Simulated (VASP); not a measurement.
Co, 4 atoms in the cell. Symmetry: P6_3/mmc, No. 194, hexagonal system. The conventional cell has a = 2.398 Å, b = 2.398 Å, c = 7.778 Å, α = 90.00°, β = 90.00°, γ = 120.00°. Co (site symmetry -6m2) has 12 Co at 2.39 to 2.40 Å within 3.2 Å. Co (site symmetry -3m) has 12 Co at 2.39 to 2.40 Å within 3.2 Å. 

- Program: VASP 6.6.1
- Task: single point
- Functional: PBEsol
- Potentials or basis: VASP PAW PBE potentials, release 64 (Co)
- Cutoff: 520 eV
- k mesh: 12 × 12 × 4
- Occupations: fermi-dirac, width 0.05 eV
- Spin: collinear spin, ferromagnetic start
- Starting moments: [2.0, 2.0, 2.0, 2.0] μB
- Dipole correction: no
- Further INCAR settings: ALGO = Normal; EDIFF = 1e-06; NBANDS = 30

Potentials or basis: VASP PAW PBE potentials, release 64 (Co).

Run with:

```sh
$ cat potpaw_PBE.64/Co/POTCAR > POTCAR
$ mpirun -np 1 vasp_std > vasp.out
```

Hardware: 1 thread of Intel(R) Xeon(R) 6975P-C (Granite Rapids), with other jobs on the host.

Task: How long does it take, and how much memory?

Result: It took 3 min on 1 thread of Intel(R) Xeon(R) 6975P-C (Granite Rapids), on a shared host, peak memory 0.22 GiB. Counts: scf iterations 16, k points 57.
